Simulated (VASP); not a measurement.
Write the native input for VASP 6.6.1 that does the following.

| Quantity | Value |
| --- | --- |
| Task | single point |
| Functional | PBE |
| Dispersion | D3(BJ) |
| Potentials or basis | VASP PAW PBE potentials, release 64 (Al, P) |
| Cutoff | 400 eV |
| k mesh | 9 × 9 × 1 |
| Occupations | gaussian, width 0.05 eV |
| Spin | no spin polarisation |
| Dipole correction | yes |
| Further INCAR settings | ALGO = Normal; EDIFF = 1e-06; NBANDS = 16; NELMDL = -8 |

The structure of AlP lies in POSCAR:

```
AlP
1.0
    3.9268568308      0.0000000000      0.0000000000
   -1.9634284154      3.4007577725      0.0000000000
    0.0000000000      0.0000000000     17.5035491357
Al P
2 2
Direct
    0.3333333333      0.6666666667      0.2570907172
    1.0000000000      0.0000000000      0.4571515471
    0.6666666667      0.3333333333      0.2571921005
    1.3333333333     -0.3333333333      0.4572529305
```

This cell differs from its parent crystal: layers slid over each other.

These files were run (other wordings do the same):

INCAR

```
  PREC = Accurate
  ENCUT = 400
  EDIFF = 1E-6
  ISMEAR = 0
  SIGMA = 0.05
  LREAL = F
  LASPH = T
  NELM = 120
  ALGO = Normal
  ISIF = 2
  LWAVE = F
  LCHARG = T
  LDIPOL = T
  IDIPOL = 3
  DIPOL = 0.5 0.5 0.357
  GGA = PE
  IVDW = 12
  LELF = T
  LVHAR = T
  LVACPOTAV = T
  NBANDS = 16
  GGA_COMPAT = F
  NELMDL = -8
```

KPOINTS

```
regular mesh
0
Gamma
  9 9 1
```

Potentials or basis: VASP PAW PBE potentials, release 64 (Al, P).

Command:

```sh
$ cat potpaw_PBE.64/Al/POTCAR potpaw_PBE.64/P/POTCAR > POTCAR
$ mpirun -np 1 vasp_std > vasp.out
```

It gave:

```yaml
Largest_force: 0.295 eV/Å
Band_gap_on_the_k_mesh: 1.79 eV (least direct gap 1.97 eV)
Dispersion_energy_per_atom: -0.189 eV
```

Caveat: the cell differs from its parent crystal (layers slid over each other).

Run time: 55 s on 1 thread of Intel Xeon 8481C (shared host), peak memory 0.29 GiB.
